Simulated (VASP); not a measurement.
The system is TlBr.

```xyz
2
Lattice="3.9800 0.0000 0.0000 0.0000 3.9800 0.0000 0.0000 0.0000 3.9800" Properties=species:S:1:pos:R:3 pbc="T T T"
Tl    0.0000    0.0000    0.0000
Br    1.9900    1.9900    1.9900
```

Base run:

```yaml
Program: VASP 6.6.1
Functional: PBE
Potentials_or_basis: VASP PAW PBE potentials, release 64 (Tl_d, Br)
Cutoff: 500 eV
k_mesh: 7 × 7 × 7
Occupations: fermi-dirac, width 0.05 eV
Spin: no spin polarisation
```

Its results: band gap on the k mesh 2.30 eV, direct; pressure 1.2 GPa.

Problem. The run is repeated on the same cell with these changes: functional from PBE to PBEsol. What comes out?

Solution. Band gap on the k mesh 2.19 eV, direct; pressure -1.2 GPa.

PBEsol binds more tightly than PBE, so the same cell stands under less pressure.

Caveats: spin-orbit coupling is left out, which moves the levels of the heavy elements; the PAW data sets were made with another functional, which shifts forces and pressure a little (some runs).

A k mesh can miss the band edges.

Wall-clock times with 2 atoms in the input: PBEsol single point, 12 s on one MPI rank of Intel Xeon Platinum 8559C (Emerald Rapids); PBE single point, 70 s on one MPI rank of AMD EPYC 7R13 (Zen 3). The times give a sense of scale, and aren't a controlled comparison. The hosts were shared with other jobs.
